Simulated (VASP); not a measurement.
# Ge (P-3m1) in VASP: further runs

Ge is run at these levels: PBE; tasks: single point.

All numbers are computed with VASP 6.6.1; they aren't measurements. Logs are shortened: lines on timing, memory, paths and dates and some standing lists are left out, and cuts for length are marked.

## 1. The cell of the first run

Symmetry: P-3m1, No. 164, trigonal system. The conventional cell has a = 4.058 Å, b = 4.058 Å, c = 6.693 Å, α = 90.00°, β = 90.00°, γ = 120.00°. Within 3.3 Å of Ge (site symmetry 3m) lie 4 Ge at 2.51 to 2.67 Å. Ge (site symmetry 3m) has 4 Ge at 2.38 to 2.51 Å within 3.1 Å.

## 2. Single point, PBE (atoms displaced along a vibrational mode)

File INCAR:

```
SYSTEM = Ge
ALGO = Normal
EDIFF = 1E-6
ENCUT = 500
GGA = PE
GGA_COMPAT = .False.
ISIF = 2
ISMEAR = 0
LASPH = .True.
LCHARG = .False.
LREAL = .False.
LWAVE = .False.
NBANDS = 36
NELM = 120
PREC = Accurate
SIGMA = 0.15
```

File KPOINTS:

```
k-points
0
Gamma
  12 12 8
  0 0 0
```

File POSCAR:

```
Ge
1.0
    4.0581567077      0.0000000000      0.0000000000
   -2.0290783539      3.5144668014      0.0000000000
    0.0000000000      0.0000000000      6.6925281924
Ge
4
Direct
    0.6666666667      0.3333333333      0.0964107626
    0.3333333333      0.6666666667      0.5291715988
    0.6666666667      0.3333333333      0.4708284012
    0.3333333333      0.6666666667      0.9035892374
```

Potentials or basis: VASP PAW PBE potentials, release 64 (Ge_d).

Started as:

```sh
> cat potpaw_PBE.64/Ge_d/POTCAR > POTCAR
> mpirun -np 1 vasp_std > vasp.out
```

OUTCAR:

```text
SYSTEM = Ge
   EDIFF = 1E-6
   ENCUT = 500
   GGA = PE
   ISIF = 2
   ISMEAR = 0
   LASPH = .True.
   LREAL = .False.
   NELM = 120
   PREC = Accurate

 ion  position               nearest neighbor table
   1  0.667  0.333  0.096-   3 2.51   4 2.67   4 2.67   4 2.67
   2  0.333  0.667  0.529-   3 2.38   3 2.38   3 2.38   4 2.51
   3  0.667  0.333  0.471-   2 2.38   2 2.38   2 2.38   1 2.51
   4  0.333  0.667  0.904-   2 2.51   1 2.67   1 2.67   1 2.67

  LATTYP: Found a hexagonal cell.
 ALAT       =     4.0581567077
 C/A-ratio  =     1.6491546962

  Lattice vectors:

 A1 = (   4.0581567077,   0.0000000000,   0.0000000000)
 A2 = (  -2.0290783539,   3.5144668014,   0.0000000000)
 A3 = (   0.0000000000,   0.0000000000,   6.6925281924)

Analysis of symmetry for initial positions (statically):
=====================================================================
 Subroutine PRICEL returns:
 Original cell was already a primitive cell.

 Routine SETGRP: Setting up the symmetry group for a
 hexagonal supercell.

 Subroutine GETGRP returns: Found 12 space group operations
 (whereof 12 operations were pure point group operations)
 out of a pool of 24 trial point group operations.

The static configuration has the point symmetry D_3d.

Analysis of symmetry for dynamics (positions and initial velocities):
=====================================================================
 Subroutine PRICEL returns:
 Original cell was already a primitive cell.

 Routine SETGRP: Setting up the symmetry group for a
 hexagonal supercell.

 Subroutine GETGRP returns: Found 12 space group operations
 (whereof 12 operations were pure point group operations)
 out of a pool of 24 trial point group operations.

The dynamic configuration has the point symmetry D_3d.

 Subroutine INISYM returns: Found 12 space group operations
 (whereof 12 operations are pure point group operations),
 and found     1 'primitive' translations

----------------------------------------------------------------------------------------

                                     Primitive cell

  volume of cell :      95.4506

  direct lattice vectors                    reciprocal lattice vectors
     4.058156708  0.000000000  0.000000000     0.246417295  0.142269092  0.000000000
    -2.029078354  3.514466801  0.000000000     0.000000000  0.284538184  0.000000000
     0.000000000  0.000000000  6.692528192     0.000000000  0.000000000  0.149420364

  length of vectors
     4.058156708  4.058156708  6.692528192     0.284538184  0.284538184  0.149420364

  position of ions in fractional coordinates (direct lattice)
     0.666666667  0.333333333  0.096410763
     0.333333333  0.666666667  0.529171599
     0.666666667  0.333333333  0.470828401
     0.333333333  0.666666667  0.903589237

  ion indices of the primitive-cell ions
   primitive index   ion index
                 1           1
                 2           2
                 3           3
                 4           4

----------------------------------------------------------------------------------------

 KPOINTS: k-points

Automatic generation of k-mesh.
 Grid dimensions read from file:
 generate k-points for:   12   12    8

 Generating k-lattice:

  Cartesian coordinates                     Fractional coordinates (reciprocal lattice)
     0.020534775  0.011855758  0.000000000     0.083333333  0.000000000  0.000000000
     0.000000000  0.023711515  0.000000000     0.000000000  0.083333333  0.000000000
     0.000000000  0.000000000  0.018677546     0.000000000  0.000000000  0.125000000

  Length of vectors
     0.023711515  0.023711515  0.018677546

  Shift w.r.t. Gamma in fractional coordinates (k-lattice)
     0.000000000  0.000000000  0.000000000

 Subroutine IBZKPT returns following result:
 ===========================================

 Found    131 irreducible k-points:

 Following reciprocal coordinates:
            Coordinates               Weight
  0.000000  0.000000  0.000000      1.000000
  0.083333 -0.000000  0.000000      6.000000
  0.166667 -0.000000  0.000000      6.000000
  0.250000 -0.000000  0.000000      6.000000
  0.333333  0.000000  0.000000      6.000000
  0.416667  0.000000  0.000000      6.000000
[... 16 lines left out ...]
  0.166667 -0.000000  0.125000      6.000000
  0.000000  0.166667  0.125000      6.000000
 [... further k-points ...]
   k-points           NKPTS =    131   k-points in BZ     NKDIM =    131   number of bands    NBANDS=     36
   number of dos      NEDOS =    301   number of ions     NIONS =      4
   total plane-waves  NPLWV =  45000
   dimension x,y,z NGX =    30 NGY =   30 NGZ =   50
   dimension x,y,z NGXF=    60 NGYF=   60 NGZF=  100
   ions per type =               4
   NGX,Y,Z   is equivalent  to a cutoff of  12.29, 12.29, 12.42 a.u.
   NGXF,Y,Z  is equivalent  to a cutoff of  24.58, 24.58, 24.84 a.u.
 SYSTEM =  Ge
   PREC   = accura    normal or accurate (medium, high low for compatibility)
   ISTART =      0    job   : 0-new  1-cont  2-samecut
   ICHARG =      2    charge: 1-file 2-atom 10-const
   ISPIN  =      1    spin polarized calculation?
   LNONCOLLINEAR =      F non collinear calculations
   LSORBIT =      F    spin-orbit coupling
   LASPH  =      T    aspherical Exc in radial PAW
   ENCUT  =  500.0 eV  36.75 Ry    6.06 a.u.   7.40  7.40 12.20*2*pi/ulx,y,z
   NELM   =    120;   NELMIN=  2; NELMDL= -5     # of ELM steps
   EDIFF  = 0.1E-05   stopping-criterion for ELM
   LREAL  =      F    real-space projection
   EDIFFG = 0.1E-04   stopping-criterion for IOM
   NSW    =      0    number of steps for IOM
   IBRION =     -1    ionic relax: 0-MD 1-quasi-New 2-CG
   NFREE  =      0    steps in history (QN), initial steepest desc. (CG)
   ISIF   =      2    stress and relaxation
   ISYM   =      2    0-nonsym 1-usesym 2-fastsym
   POTIM  = 0.5000    time-step for ionic-motion
   TEBEG  =    0.0;   TEEND  =   0.0 temperature during run
   PSTRESS=    0.0 pullay stress
   NELECT =      56.0000    total number of electrons
   NUPDOWN=      -1.0000    fix difference up-down
   EMIN   =  10.00;   EMAX   =-10.00  energy-range for DOS
   EFERMI =   0.00;   METHOD = LEGACY
   ISMEAR =     0;   SIGMA  =   0.15  broadening in eV -4-tet -1-fermi 0-gaus
   EFERMI_NEDOS =   21; number of points for ismear=-14 and -15
   IALGO  =     38    algorithm
   IMIX   =      4    mixing-type and parameters
     AMIX     =   0.40;   BMIX     =  1.00
     AMIX_MAG =   1.60;   BMIX_MAG =  1.00
  volume/ion in A,a.u.               =      23.86       161.03
  Fermi-wavevector in a.u.,A,eV,Ry     =   1.370497  2.589863 25.555298  1.878261
  Thomas-Fermi vector in A             =   2.496278
   LORBIT       =      0    0 simple, 1 ext, 2 COOP (PROOUT), +10 PAW based schemes
   GGA     = PE    functional components
   LHFCALC =     F    Hartree Fock is set to
   AEXX    =    0.0000 exact exchange contribution
   IVDW    =     0    specifies the selected vdW correction
   LEPSILON=     F    determine dielectric tensor
   LRPA    =     F    only Hartree local field effects (RPA)
 non-spin polarized calculation
 Gauss-broadening in eV      SIGMA  =   0.15
  energy-cutoff  :      500.00
  volume of cell :       95.45
 maximum number of plane-waves:      2472
 NGX is ok and might be reduce to    30

 number of electron      55.9999970 magnetization

 Free energy of the ion-electron system (eV)
  ---------------------------------------------------
  ext. energy  EPLUGINS =         0.00000000
  ---------------------------------------------------
  free energy    TOTEN  =       -17.04849329 eV

  energy without entropy =      -17.03540901  energy(sigma->0) =      -17.04195115

 E-fermi :   4.6414     XC(G=0):  -9.7284

 val. band max:        4.6275223052   @ k =   0.3333   0.0000   0.2500
 cond. band min:       4.6430629168   @ k =   0.5000  -0.0000   0.2500
 fundamental gap:      0.0155406116
 Fermi energy:         4.6414040595

 k-point     1 :       0.0000    0.0000    0.0000
  band No.  band energies     occupation
      1     -20.7850      2.00000
      2     -20.7850      2.00000
      3     -20.7796      2.00000
      4     -20.7370      2.00000
      5     -20.7370      2.00000
      6     -20.5907      2.00000
[... 28 lines left out ...]
     35       8.8507      0.00000
     36      10.2509      0.00000

 k-point     2 :       0.0833   -0.0000    0.0000
  band No.  band energies     occupation
      1     -20.7949      2.00000
      2     -20.7939      2.00000
      3     -20.7813      2.00000
      4     -20.7311      2.00000
      5     -20.7295      2.00000
      6     -20.5907      2.00000
[... 28 lines left out ...]
     35       9.0431      0.00000
     36      10.5669      0.00000

 k-point     3 :       0.1667   -0.0000    0.0000
  band No.  band energies     occupation
      1     -20.8142      2.00000
      2     -20.8121      2.00000
      3     -20.7851      2.00000
      4     -20.7229      2.00000
      5     -20.7145      2.00000
      6     -20.5999      2.00000
[... 28 lines left out ...]
     35       9.5252      0.00000
     36      10.5578      0.00000

 k-point     4 :       0.2500   -0.0000    0.0000
  band No.  band energies     occupation
      1     -20.8336      2.00000
      2     -20.8313      2.00000
      3     -20.7893      2.00000
      4     -20.7192      2.00000
      5     -20.6984      2.00000
      6     -20.6147      2.00000
[... 28 lines left out ...]
     35      10.2940      0.00000
     36      10.6599      0.00000

 k-point     5 :       0.3333    0.0000    0.0000
  band No.  band energies     occupation
      1     -20.8493      2.00000
      2     -20.8473      2.00000
      3     -20.7926      2.00000
      4     -20.7193      2.00000
      5     -20.6835      2.00000
      6     -20.6289      2.00000
[... 655 lines left out ...]
 k-point    22 :       0.0000    0.0833    0.1250
  band No.  band energies     occupation
      1     -20.7949      2.00000
      2     -20.7939      2.00000
      3     -20.7813      2.00000
      4     -20.7311      2.00000
      5     -20.7295      2.00000
      6     -20.5905      2.00000
[... 28 lines left out ...]
     35       9.0163      0.00000
     36      10.7899      0.00000

 k-point    23 :       0.1667   -0.0000    0.1250
  band No.  band energies     occupation
      1     -20.8142      2.00000
      2     -20.8121      2.00000
      3     -20.7851      2.00000
      4     -20.7230      2.00000
      5     -20.7145      2.00000
      6     -20.6000      2.00000
[... 28 lines left out ...]
     35       9.4830      0.00000
     36      10.5178      0.00000

 k-point    24 :       0.0000    0.1667    0.1250
  band No.  band energies     occupation
      1     -20.8142      2.00000
      2     -20.8121      2.00000
      3     -20.7851      2.00000
      4     -20.7229      2.00000
      5     -20.7145      2.00000
      6     -20.5998      2.00000
[... 28 lines left out ...]
     35       9.5444      0.00000
     36      10.7037      0.00000

 [... further k-points ...]

------------------------ aborting loop because EDIFF is reached ----------------------------------------

  FORCE on cell =-STRESS in cart. coord.  units (eV):
  Direction    XX          YY          ZZ          XY          YZ          ZX
  --------------------------------------------------------------------------------------
  -------------------------------------------------------------------------------------
  Total        1.5553400      1.5553400     -0.8342266     -0.0000000      0.0000000     -0.0000000
  in kB       26.1070292     26.1070292    -14.0028399     -0.0000000      0.0000000     -0.0000000
  external PRESSURE =      12.7370729 kB  Pullay stress =       0.0000000 kB

 VOLUME and BASIS-vectors are now :
 -----------------------------------------------------------------------------
  energy-cutoff  :      500.00
  volume of cell :       95.45
      direct lattice vectors                 reciprocal lattice vectors
     4.058156708  0.000000000  0.000000000     0.246417295  0.142269092  0.000000000
    -2.029078354  3.514466801  0.000000000     0.000000000  0.284538184  0.000000000
     0.000000000  0.000000000  6.692528192     0.000000000  0.000000000  0.149420364

 POSITION                                       TOTAL-FORCE (eV/Angst)
 -----------------------------------------------------------------------------------
      2.02908      1.17149      0.64523         0.000000     -0.000000     -2.206423
     -0.00000      2.34298      3.54150        -0.000000     -0.000000      1.267880
      2.02908      1.17149      3.15103        -0.000000      0.000000     -1.267880
     -0.00000      2.34298      6.04730        -0.000000      0.000000      2.206423
 -----------------------------------------------------------------------------------
    total drift:                               -0.000000      0.000000      0.000000

  FREE ENERGIE OF THE ION-ELECTRON SYSTEM (eV)
  ---------------------------------------------------
  free  energy   TOTEN  =       -17.0484932919 eV

  energy  without entropy=      -17.0354090068  energy(sigma->0) =      -17.04195115
```

Run time: 4.1 min. Hardware: 1 thread of Oxide Virtual Turin-like, shared host; peak memory 0.38 GiB.

Results:

```
Free energy            : -17.0485 eV
Pressure               : 1.3 GPa
Largest force          : 2.206 eV/Å
Band gap on the k mesh : zero (bands 28 and 29 overlap by 0.84 eV)
```

Forces in eV/Å, atoms in the order of the input:
```
Ge   0.000  0.000 -2.206
Ge   0.000  0.000  1.268
Ge   0.000  0.000 -1.268
Ge   0.000  0.000  2.206
```

Stress tensor (GPa, compression positive):
```
 2.61  0.00  0.00
 0.00  2.61  0.00
 0.00  0.00 -1.40
```

Levels at points of the mesh, in eV from the Fermi level:
```tsv
k point	band 26	band 27	band 28	band 29	band 30	band 31
(0.00, 0.00, 0.00)	-1.29	-0.30	-0.15	0.72	0.72	2.01
(0.50, 0.00, 0.00)	-3.65	-2.79	-0.73	-0.03	1.60	3.22
(0.00, 0.00, 0.50)	-2.02	-1.10	0.21	0.21	1.92	2.75
(0.50, 0.00, 0.50)	-2.57	-2.18	-1.20	-0.04	0.31	1.11
```

Caveat: the cell differs from its parent crystal (atoms displaced along a vibrational mode); forces of over 1 eV/Å act on the atoms, so gaps and moduli don't describe the material at rest.

## 3. Single point, PBE (atoms displaced along a vibrational mode)

File INCAR:

```
PREC = Accurate ; ENCUT = 500
EDIFF = 1E-6 ; ISMEAR = 0
SIGMA = 0.15 ; LREAL = False
LASPH = True ; NELM = 120
ALGO = Normal ; ISIF = 2
LWAVE = False ; LCHARG = False
GGA = PE ; NBANDS = 36
GGA_COMPAT = False
```

File KPOINTS:

```
Automatic mesh
0
Gamma
  12 12 8
```

File POSCAR:

```
Ge
1.0
    4.0581567077      0.0000000000      0.0000000000
   -2.0290783539      3.5144668014      0.0000000000
    0.0000000000      0.0000000000      6.6925281924
Ge
4
Direct
    0.6666666667      0.3333333333      0.0403781261
    0.3333333333      0.6666666667      0.5852042353
    0.6666666667      0.3333333333      0.4147957647
    0.3333333333      0.6666666667      0.9596218739
```

Potentials or basis: VASP PAW PBE potentials, release 64 (Ge_d).

Started as:

```sh
> cat potpaw_PBE.64/Ge_d/POTCAR > POTCAR
> mpirun -np 1 vasp_std > vasp.out
```

Wall time 3.1 min (1 thread of Oxide Virtual Turin-like, shared host); peak memory 0.38 GiB.

It converged, with:

```yaml
Free_energy: -17.5278 eV
Pressure: 0.5 GPa
Largest_force: 1.646 eV/Å
Band_gap_on_the_k_mesh: zero (bands 28 and 29 overlap by 0.45 eV)
```

Forces in eV/Å, atoms in the order of the input:
```
Ge   0.000  0.000  1.224
Ge   0.000  0.000 -1.646
Ge   0.000  0.000  1.646
Ge   0.000  0.000 -1.224
```

Stress tensor (GPa, compression positive):
```
 1.25  0.00  0.00
 0.00  1.25  0.00
 0.00  0.00 -0.95
```

Levels at points of the mesh, in eV from the Fermi level:
| k point | band 25 | band 26 | band 27 | band 28 | band 29 | band 30 | band 31 | band 32 |
| --- | --- | --- | --- | --- | --- | --- | --- | --- |
| (0.00, 0.00, 0.00) | -1.93 | -1.00 | -0.25 | -0.20 | 0.45 | 0.45 | 2.06 | 2.06 |
| (0.50, 0.00, 0.00) | -4.36 | -3.44 | -2.77 | -1.02 | 0.16 | 1.55 | 3.36 | 3.48 |
| (0.00, 0.00, 0.50) | -1.78 | -1.78 | -0.69 | -0.07 | -0.07 | 1.54 | 2.83 | 2.83 |
| (0.50, 0.00, 0.50) | -3.27 | -2.61 | -2.30 | -1.50 | 0.11 | 0.41 | 1.41 | 2.65 |

Caveat: the cell differs from its parent crystal (atoms displaced along a vibrational mode); semilocal functionals underestimate gaps, and a narrow one can read as zero; forces of over 1 eV/Å act on the atoms, so gaps and moduli don't describe the material at rest.

## 4. Single point, PBE (atoms displaced along a vibrational mode)

File INCAR:

```
ALGO = Normal
EDIFF = 1E-6
ENCUT = 500
GGA = PE
GGA_COMPAT = F
ISIF = 2
ISMEAR = 0
LASPH = T
LCHARG = F
LREAL = F
LWAVE = F
NBANDS = 36
NELM = 120
PREC = Accurate
SIGMA = 0.15
```

File KPOINTS:

```
k-points
0
Gamma
  12 12 8
```

File POSCAR:

```
Ge
1.0
    4.0581567077      0.0000000000      0.0000000000
   -2.0290783539      3.5144668014      0.0000000000
    0.0000000000      0.0000000000      6.6925281924
Ge
4
Direct
    0.6666666667      0.3333333333      0.1020140263
    0.3333333333      0.6666666667      0.5235683351
    0.6666666667      0.3333333333      0.4764316649
    0.3333333333      0.6666666667      0.8979859737
```

Started as:

```sh
> cat potpaw_PBE.64/Ge_d/POTCAR > POTCAR
> mpirun -np 1 vasp_std > vasp.out
```

Wall time 2.9 min (1 thread of Oxide Virtual Turin-like, shared host); peak memory 0.38 GiB.

It converged, with:

```
Free energy            : -16.7811 eV
Pressure               : 1.6 GPa
Largest force          : 2.435 eV/Å
Band gap on the k mesh : zero (bands 28 and 29 overlap by 1.03 eV)
```

Forces on the atoms (eV/Å):
```
Ge   0.000  0.000 -2.435
Ge   0.000  0.000  1.196
Ge   0.000  0.000 -1.196
Ge   0.000  0.000  2.435
```

Stress tensor (GPa, compression positive):
```
 3.12  0.00  0.00
 0.00  3.12  0.00
 0.00  0.00 -1.50
```

Levels at points of the mesh, in eV from the Fermi level:
```tsv
k point	band 25	band 26	band 27	band 28	band 29	band 30	band 31	band 32
(0.00, 0.00, 0.00)	-2.23	-1.44	-0.34	-0.13	0.85	0.85	1.99	1.99
(0.50, 0.00, 0.00)	-4.24	-3.74	-2.81	-0.59	-0.13	1.61	3.14	3.22
(0.00, 0.00, 0.50)	-2.13	-2.13	-1.29	0.32	0.32	2.09	2.72	2.72
(0.50, 0.00, 0.50)	-3.63	-2.55	-2.13	-1.06	-0.12	0.23	0.96	2.89
```

Caveat: the cell differs from its parent crystal (atoms displaced along a vibrational mode); forces of over 1 eV/Å act on the atoms, so gaps and moduli don't describe the material at rest.

## 5. The runs side by side

```csv
cell,gap on the mesh (eV),pressure (GPa),largest force (eV/Å)
"as given, atomic positions A",none,1.3,2.21
"as given, atomic positions B",none,0.5,1.65
"as given, atomic positions C",none,1.6,2.43
```

Alike in all rows: task single point; level PBE; potentials or basis VASP PAW PBE potentials, release 64 (Ge_d); no spin polarisation; k mesh 12 × 12 × 8; cutoff (eV) 500; smearing gaussian 0.15 eV.

Caveats: forces of over 1 eV/Å act on the atoms, so gaps and moduli don't describe the material at rest; semilocal functionals underestimate gaps, and a narrow one can read as zero (at least some runs).

Total energies depend on the potentials used, so only differences within one code and one set of settings carry meaning.

The gap in the log of VASP goes by the Fermi energy; the results here count the filled bands.